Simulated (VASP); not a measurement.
# Cr (Im-3m) in VASP: a series of runs

Cr is run at these levels: PBE; tasks: single point.

Everything below comes from runs of VASP 6.6.1. Logs are shortened: lines on timing, memory, paths and dates and some standing lists are left out, and cuts for length are marked.

### 1 The cell of the first run

Symmetry: Im-3m, No. 229, cubic system. The conventional cell has a = 2.969 Å, b = 2.969 Å, c = 2.969 Å, α = 90.00°, β = 90.00°, γ = 90.00°. Cr (site symmetry m-3m) has 14 Cr at 2.57 to 2.97 Å within 3.4 Å.

### 2 Single point, PBE, collinear spin, antiferromagnetic start

INCAR

```
SYSTEM = Cr
  PREC = Accurate
  ENCUT = 520
  EDIFF = 1E-6
  ISMEAR = -1
  SIGMA = 0.05
  LREAL = .False.
  LASPH = .True.
  NELM = 150
  ALGO = Normal
  ISIF = 2
  LWAVE = .False.
  LCHARG = .False.
  ISPIN = 2
  MAGMOM = 3 -3 3 -3
  LORBIT = 11
  LMAXMIX = 4
  GGA = PE
  NBANDS = 36
```

KPOINTS

```
regular mesh
0
Gamma
  7 10 7
  0 0 0
```

POSCAR

```
Cr
1.0
    0.0000000000      2.9688993551      2.9688993551
    2.9688993551      0.0000000000      0.0000000000
    0.0000000000      2.9688993551     -2.9688993551
Cr
4
Direct
    0.0000000000      0.0000000000      0.0000000000
    0.5000000000      0.0000000000      0.5000000000
    0.5000000000      0.5000000000      0.0000000000
    0.0000000000      0.5000000000      0.5000000000
```

Potentials or basis: VASP PAW PBE potentials, release 64 (Cr_pv).

Started as:

```sh
$ cat potpaw_PBE.64/Cr_pv/POTCAR > POTCAR
$ mpirun -np 1 vasp_std > vasp.out
```

OUTCAR:

```text
SYSTEM = Cr
   PREC = Accurate
   ENCUT = 520
   EDIFF = 1E-6
   ISMEAR = -1
   LREAL = .False.
   LASPH = .True.
   NELM = 150
   ISIF = 2
   ISPIN = 2
   LORBIT = 11
   GGA = PE

 ion  position               nearest neighbor table
   1  0.000  0.000  0.000-   3 2.57   4 2.57   4 2.57   3 2.57   4 2.57   4 2.57   3 2.57   3 2.57
                             2 2.97   2 2.97   2 2.97   2 2.97
   2  0.500  0.000  0.500-   3 2.57   4 2.57   3 2.57   3 2.57   4 2.57   3 2.57   4 2.57   4 2.57
                             1 2.97   1 2.97   1 2.97   1 2.97
   3  0.500  0.500  0.000-   1 2.57   2 2.57   2 2.57   1 2.57   2 2.57   2 2.57   1 2.57   1 2.57
                             4 2.97   4 2.97   4 2.97   4 2.97
   4  0.000  0.500  0.500-   1 2.57   2 2.57   1 2.57   1 2.57   2 2.57   1 2.57   2 2.57   2 2.57
                             3 2.97   3 2.97   3 2.97   3 2.97

  LATTYP: Found a simple tetragonal cell.
 ALAT       =     4.1986577333
 C/A-ratio  =     0.7071067812

  Lattice vectors:

 A1 = (   0.0000000000,  -2.9688993551,  -2.9688993551)
 A2 = (   0.0000000000,   2.9688993551,  -2.9688993551)
 A3 = (   2.9688993551,   0.0000000000,   0.0000000000)

Analysis of symmetry for initial positions (statically):
=====================================================================
 Subroutine PRICEL returns following result:

  LATTYP: Found a body centered cubic cell.
 ALAT       =     2.9688993551
[... 12 lines left out ...]
 Subroutine GETGRP returns: Found 16 space group operations
 (whereof 16 operations were pure point group operations)
 out of a pool of 16 trial point group operations.

The static configuration has the point symmetry D_4h.

Analysis of symmetry for dynamics (positions and initial velocities):
=====================================================================
 Subroutine PRICEL returns following result:

  LATTYP: Found a body centered cubic cell.
 ALAT       =     2.9688993551
[... 12 lines left out ...]
 Subroutine GETGRP returns: Found 16 space group operations
 (whereof 16 operations were pure point group operations)
 out of a pool of 16 trial point group operations.

The dynamic configuration has the point symmetry D_4h.

Analysis of structural, dynamic, and magnetic symmetry:
=====================================================================
 Subroutine PRICEL returns following result:

  LATTYP: Found a body centered cubic cell.
 ALAT       =     2.9688993551
[... 12 lines left out ...]
 Subroutine GETGRP returns: Found  8 space group operations
 (whereof  8 operations were pure point group operations)
 out of a pool of 16 trial point group operations.

The overall configuration has the point symmetry D_2h.

 Subroutine INISYM returns: Found  8 space group operations
 (whereof  8 operations are pure point group operations),
 and found     4 'primitive' translations

----------------------------------------------------------------------------------------

                                     Primitive cell

  volume of cell :      13.0845

  direct lattice vectors                    reciprocal lattice vectors
    -1.484449678 -1.484449678  1.484449678    -0.000000000 -0.336825160  0.336825160
     1.484449678 -1.484449678 -1.484449678     0.336825160 -0.336825160 -0.000000000
     1.484449678  1.484449678  1.484449678     0.336825160  0.000000000  0.336825160

  length of vectors
     2.571142263  2.571142263  2.571142263     0.476342709  0.476342709  0.476342709

  position of ions in fractional coordinates (direct lattice)
     0.000000000  0.000000000  0.000000000

  ion indices of the primitive-cell ions
   primitive index   ion index
                 1           1

----------------------------------------------------------------------------------------

 KPOINTS: regular mesh

Automatic generation of k-mesh.
 Grid dimensions read from file:
 generate k-points for:    7   10    7

 Generating k-lattice:

  Cartesian coordinates                     Fractional coordinates (reciprocal lattice)
     0.000000000  0.024058940  0.024058940     0.142857143  0.000000000  0.000000000
     0.033682516  0.000000000  0.000000000     0.000000000  0.100000000  0.000000000
     0.000000000  0.024058940 -0.024058940     0.000000000  0.000000000  0.142857143

  Length of vectors
     0.034024479  0.033682516  0.034024479

  Shift w.r.t. Gamma in fractional coordinates (k-lattice)
     0.000000000  0.000000000  0.000000000

 Subroutine IBZKPT returns following result:
 ===========================================

 Found     96 irreducible k-points:

 Following reciprocal coordinates:
            Coordinates               Weight
  0.000000  0.000000  0.000000      1.000000
  0.142857  0.000000  0.000000      2.000000
  0.000000  0.000000 -0.142857      2.000000
  0.285714  0.000000  0.000000      2.000000
  0.000000  0.000000 -0.285714      2.000000
  0.428571  0.000000  0.000000      2.000000
[... 16 lines left out ...]
  0.142857  0.300000  0.000000      4.000000
  0.000000  0.300000 -0.142857      4.000000
 [... further k-points ...]
   k-points           NKPTS =     96   k-points in BZ     NKDIM =     96   number of bands    NBANDS=     36
   number of dos      NEDOS =    301   number of ions     NIONS =      4
   total plane-waves  NPLWV =  24576
   dimension x,y,z NGX =    32 NGY =   24 NGZ =   32
   dimension x,y,z NGXF=    64 NGYF=   48 NGZF=   64
   ions per type =               4
   NGX,Y,Z   is equivalent  to a cutoff of  12.67, 13.44, 12.67 a.u.
   NGXF,Y,Z  is equivalent  to a cutoff of  25.34, 26.88, 25.34 a.u.
 SYSTEM =  Cr
   PREC   = accura    normal or accurate (medium, high low for compatibility)
   ISTART =      0    job   : 0-new  1-cont  2-samecut
   ICHARG =      2    charge: 1-file 2-atom 10-const
   ISPIN  =      2    spin polarized calculation?
   LNONCOLLINEAR =      F non collinear calculations
   LSORBIT =      F    spin-orbit coupling
   LASPH  =      T    aspherical Exc in radial PAW
   ENCUT  =  520.0 eV  38.22 Ry    6.18 a.u.   7.81  5.52  7.81*2*pi/ulx,y,z
   NELM   =    150;   NELMIN=  2; NELMDL= -5     # of ELM steps
   EDIFF  = 0.1E-05   stopping-criterion for ELM
   LREAL  =      F    real-space projection
   EDIFFG = 0.1E-04   stopping-criterion for IOM
   NSW    =      0    number of steps for IOM
   IBRION =     -1    ionic relax: 0-MD 1-quasi-New 2-CG
   NFREE  =      0    steps in history (QN), initial steepest desc. (CG)
   ISIF   =      2    stress and relaxation
   ISYM   =      2    0-nonsym 1-usesym 2-fastsym
   POTIM  = 0.5000    time-step for ionic-motion
   TEBEG  =    0.0;   TEEND  =   0.0 temperature during run
   PSTRESS=    0.0 pullay stress
   NELECT =      48.0000    total number of electrons
   NUPDOWN=      -1.0000    fix difference up-down
   EMIN   =  10.00;   EMAX   =-10.00  energy-range for DOS
   EFERMI =   0.00;   METHOD = LEGACY
   ISMEAR =    -1;   SIGMA  =   0.05  broadening in eV -4-tet -1-fermi 0-gaus
   EFERMI_NEDOS =   21; number of points for ismear=-14 and -15
   IALGO  =     38    algorithm
   IMIX   =      4    mixing-type and parameters
     AMIX     =   0.40;   BMIX     =  1.00
     AMIX_MAG =   1.60;   BMIX_MAG =  1.00
  volume/ion in A,a.u.               =      13.08        88.30
  Fermi-wavevector in a.u.,A,eV,Ry     =   1.590559  3.005721 34.421077  2.529878
  Thomas-Fermi vector in A             =   2.689235
   LORBIT       =     11    0 simple, 1 ext, 2 COOP (PROOUT), +10 PAW based schemes
   GGA     = PE    functional components
   LHFCALC =     F    Hartree Fock is set to
   AEXX    =    0.0000 exact exchange contribution
   IVDW    =     0    specifies the selected vdW correction
   LEPSILON=     F    determine dielectric tensor
   LRPA    =     F    only Hartree local field effects (RPA)
 spin polarized calculation
  energy-cutoff  :      520.00
  volume of cell :       52.34
 maximum number of plane-waves:      1427
 NGX is ok and might be reduce to    32

 number of electron      48.0000071 magnetization       0.0000000

 number of electron      48.0000071 magnetization      -0.0000000

 Free energy of the ion-electron system (eV)
  ---------------------------------------------------
  ext. energy  EPLUGINS =         0.00000000
  ---------------------------------------------------
  free energy    TOTEN  =       -37.53823252 eV

  energy without entropy =      -37.51256737  energy(sigma->0) =      -37.52539994

 E-fermi :   9.2734     XC(G=0): -12.9663

 val. band max:        9.2463191758   @ k =   0.1429   0.3000   0.1429
 cond. band min:       9.3107669269   @ k =   0.0000   0.0000  -0.4286
 fundamental gap:      0.0644477510
 Fermi energy:         9.2734338656

 spin component 1

 k-point     1 :       0.0000    0.0000    0.0000
  band No.  band energies     occupation
      1     -34.2051      1.00000
      2     -34.2051      1.00000
      3     -34.0247      1.00000
      4     -34.0222      1.00000
      5     -34.0222      1.00000
      6     -33.7940      1.00000
[... 925 lines left out ...]
     35      14.2946      0.00000
     36      15.3917      0.00000

 [... further k-points ...]

 spin component 2

 k-point     1 :       0.0000    0.0000    0.0000
  band No.  band energies     occupation
      1     -34.2051      1.00000
      2     -34.2051      1.00000
      3     -34.0247      1.00000
      4     -34.0222      1.00000
      5     -34.0222      1.00000
      6     -33.7940      1.00000
[... 925 lines left out ...]
     35      14.2946      0.00000
     36      15.3917      0.00000

 [... further k-points ...]
[... 5 lines left out ...]
  --------------------------------------------------------------------------------------
  -------------------------------------------------------------------------------------
  Total       -8.1607112     -8.1201452     -8.1201452      0.0000000      0.0002683      0.0000000
  in kB     -249.8171035   -248.5752897   -248.5752897      0.0000000      0.0082140      0.0000000
  external PRESSURE =    -248.9892276 kB  Pullay stress =       0.0000000 kB

 VOLUME and BASIS-vectors are now :
 -----------------------------------------------------------------------------
  energy-cutoff  :      520.00
  volume of cell :       52.34
      direct lattice vectors                 reciprocal lattice vectors
     0.000000000  2.968899355  2.968899355     0.000000000  0.168412580  0.168412580
     2.968899355  0.000000000  0.000000000     0.336825160  0.000000000  0.000000000
     0.000000000  2.968899355 -2.968899355     0.000000000  0.168412580 -0.168412580

 POSITION                                       TOTAL-FORCE (eV/Angst)
 -----------------------------------------------------------------------------------
      0.00000      0.00000      0.00000        -0.000000      0.000000     -0.000000
      0.00000      2.96890      0.00000        -0.000000     -0.000000      0.000000
      1.48445      1.48445      1.48445         0.000000     -0.000000      0.000000
      1.48445      1.48445     -1.48445         0.000000      0.000000     -0.000000
 -----------------------------------------------------------------------------------
    total drift:                               -0.000000     -0.000000      0.000000

  FREE ENERGIE OF THE ION-ELECTRON SYSTEM (eV)
  ---------------------------------------------------
  free  energy   TOTEN  =       -37.5382325198 eV

  energy  without entropy=      -37.5125673684  energy(sigma->0) =      -37.52539994

 total charge

# of ion       s       p       d       tot
------------------------------------------
    1        0.397   6.332   4.083  10.812
    2        0.397   6.332   4.083  10.812
    3        0.397   6.332   4.083  10.812
    4        0.397   6.332   4.083  10.812
--------------------------------------------------
tot          1.587  25.329  16.334  43.249

 magnetization (x)

# of ion       s       p       d       tot
------------------------------------------
    1        0.000   0.000   0.000   0.000
    2       -0.000  -0.000  -0.000  -0.000
    3        0.000   0.000   0.000   0.000
    4       -0.000  -0.000  -0.000  -0.000
--------------------------------------------------
tot          0.000   0.000   0.000   0.000
```

Run time: 6.1 min. Hardware: 1 thread of Intel Xeon Platinum 8259CL at 2.50GHz (Skylake/Cascade Lake), shared host; peak memory 0.34 GiB.

Results:

```
Free energy                                           : -37.5382 eV
Pressure                                              : -24.9 GPa
Band gap on the k mesh                                : zero (filled and empty bands overlap)
Net moment                                            : 0.00 μB per cell
Valence electrons inside the program's atomic spheres : Cr 10.81
```

Caveat: the cell stands under tension; the moments typed at the start vanished in this run.

### 3 Single point, PBE

INCAR

```
  PREC = Accurate
  ENCUT = 520
  EDIFF = 1E-6
  ISMEAR = -1
  SIGMA = 0.05
  LREAL = F
  LASPH = T
  NELM = 60
  ALGO = Normal
  ISIF = 2
  LWAVE = F
  LCHARG = F
  GGA = PE
  NBANDS = 32
```

KPOINTS

```
Automatic mesh
0
Gamma
  7 10 7
```

POSCAR is that of step 2.

Potentials or basis: VASP PAW PBE potentials, release 64 (Cr_pv).

Started as:

```sh
$ cat potpaw_PBE.64/Cr_pv/POTCAR > POTCAR
$ mpirun -np 1 vasp_std > vasp.out
```

Wall time 47 s (1 thread of Intel Xeon Platinum 8488C (Sapphire Rapids), shared host); peak memory 0.2 GiB.

Results (log left out):

```
Free energy            : -37.5382 eV
Pressure               : -24.9 GPa
Band gap on the k mesh : zero (bands 24 and 25 overlap by 1.21 eV)
```

Levels at points of the mesh, in eV from the Fermi level:
| k point | band 21 | band 22 | band 23 | band 24 | band 25 | band 26 | band 27 | band 28 |
| --- | --- | --- | --- | --- | --- | --- | --- | --- |
| (0.00, 0.00, 0.00) | -0.76 | -0.76 | 0.88 | 0.88 | 0.96 | 0.96 | 0.99 | 0.99 |
| (0.00, 0.50, 0.00) | -1.44 | -1.44 | -0.33 | -0.33 | -0.33 | -0.33 | 0.59 | 0.59 |

Caveat: the cell stands under tension; the run has no spin polarisation. Spin polarisation is off, so any magnetic state and its effect on volume and gap are missing.

### 4 Single point, PBE, collinear spin, ferromagnetic start

INCAR

```
  ALGO = Normal
  EDIFF = 1E-7
  ENCUT = 520
  GGA = PE
  ISIF = 2
  ISMEAR = -1
  ISPIN = 2
  LASPH = True
  LCHARG = False
  LMAXMIX = 4
  LORBIT = 11
  LREAL = False
  LWAVE = False
  MAGMOM = 3 3 3 3
  NBANDS = 36
  NELM = 150
  PREC = Accurate
  SIGMA = 0.05
```

KPOINTS

```
k-points
0
Gamma
  7 10 7
```

POSCAR is that of step 3.

Started as:

```sh
$ cat potpaw_PBE.64/Cr_pv/POTCAR > POTCAR
$ mpirun -np 1 vasp_std > vasp.out
```

Run time: 2 min. Hardware: 1 thread of Intel Xeon Platinum 8488C (Sapphire Rapids), shared host; peak memory 0.28 GiB.

Results (log left out):

- Free energy: -37.5382 eV
- Pressure: -24.9 GPa
- Band gap on the k mesh: zero (filled and empty bands overlap)
- Net moment: 0.00 μB per cell
- Valence electrons inside the program's atomic spheres: Cr 10.81

Stress tensor (GPa, compression positive):
```
-24.99   0.00   0.00
  0.00 -24.86   0.00
  0.00   0.00 -24.86
```

Levels at points of the mesh, in eV from the Fermi level:
Spin up:
```tsv
k point	band 21	band 22	band 23	band 24	band 25	band 26	band 27	band 28
(0.00, 0.00, 0.00)	-0.76	-0.76	0.88	0.88	0.96	0.96	0.99	0.99
(0.00, 0.50, 0.00)	-1.44	-1.44	-0.33	-0.33	-0.33	-0.33	0.59	0.59
```
Spin down:
| k point | band 20 | band 21 | band 22 | band 23 | band 24 | band 25 | band 26 | band 27 | band 28 | band 29 |
| --- | --- | --- | --- | --- | --- | --- | --- | --- | --- | --- |
| (0.00, 0.00, 0.00) | -0.76 | -0.76 | -0.76 | 0.88 | 0.88 | 0.96 | 0.96 | 0.99 | 0.99 | 1.26 |
| (0.00, 0.50, 0.00) | -2.02 | -1.44 | -1.44 | -0.33 | -0.33 | -0.33 | -0.33 | 0.59 | 0.59 | 1.30 |

Caveat: the cell stands under tension; the moments typed at the start vanished in this run.

### 5 Single point, PBE, collinear spin, ferromagnetic start

INCAR

```
SYSTEM = Cr
PREC     = Accurate       ! precision mode
ENCUT    = 520            ! plane-wave cutoff, eV
EDIFF    = 1E-7           ! SCF threshold, eV
ISMEAR   = -1             ! smearing method
SIGMA    = 0.05           ! smearing width, eV
LREAL    = .False.        ! projectors in reciprocal space
LASPH    = .True.         ! aspherical terms in the spheres
NELM     = 150            ! most SCF steps
ALGO     = Normal         ! electronic algorithm
ISIF     = 2              ! what is computed and relaxed
LWAVE    = .False.        ! write WAVECAR
LCHARG   = .False.        ! write CHGCAR
ISPIN    = 2              ! spin polarisation
MAGMOM   = 3 3 3 3        ! initial moments
LORBIT   = 11             ! projections on sites
LMAXMIX  = 4              ! l up to which the mixer works
GGA      = PE             ! functional
NBANDS   = 36             ! bands
```

KPOINTS

```
regular mesh
0
Gamma
  7 10 7
  0 0 0
```

POSCAR is that of step 4.

Started as:

```sh
$ cat potpaw_PBE.64/Cr_pv/POTCAR > POTCAR
$ mpirun -np 1 vasp_std > vasp.out
```

Wall time 1.9 min (1 thread of Intel Xeon Platinum 8488C (Sapphire Rapids), shared host); peak memory 0.27 GiB.

It converged, with:

* Free energy: -37.5382 eV
* Pressure: -24.9 GPa
* Band gap on the k mesh: zero (filled and empty bands overlap)
* Net moment: 0.00 μB per cell
* Valence electrons inside the program's atomic spheres: Cr 10.81

Stress tensor (GPa, compression positive):
```
-24.99   0.00   0.00
  0.00 -24.86   0.00
  0.00   0.00 -24.86
```

Levels at points of the mesh, in eV from the Fermi level:
Spin up:
| k point | band 20 | band 21 | band 22 | band 23 | band 24 | band 25 | band 26 | band 27 | band 28 | band 29 |
| --- | --- | --- | --- | --- | --- | --- | --- | --- | --- | --- |
| (0.00, 0.00, 0.00) | -0.76 | -0.76 | -0.76 | 0.88 | 0.88 | 0.96 | 0.96 | 0.99 | 0.99 | 1.26 |
| (0.00, 0.50, 0.00) | -2.02 | -1.44 | -1.44 | -0.33 | -0.33 | -0.33 | -0.33 | 0.59 | 0.59 | 1.30 |
Spin down:
```tsv
k point	band 22	band 23	band 24	band 25	band 26	band 27
(0.00, 0.00, 0.00)	-0.76	0.88	0.88	0.96	0.96	0.99
(0.00, 0.50, 0.00)	-1.44	-0.33	-0.33	-0.33	-0.33	0.59
```

Caveat: the cell stands under tension; the moments typed at the start vanished in this run.

The gap in the log of VASP goes by the Fermi energy; the results here count the filled bands.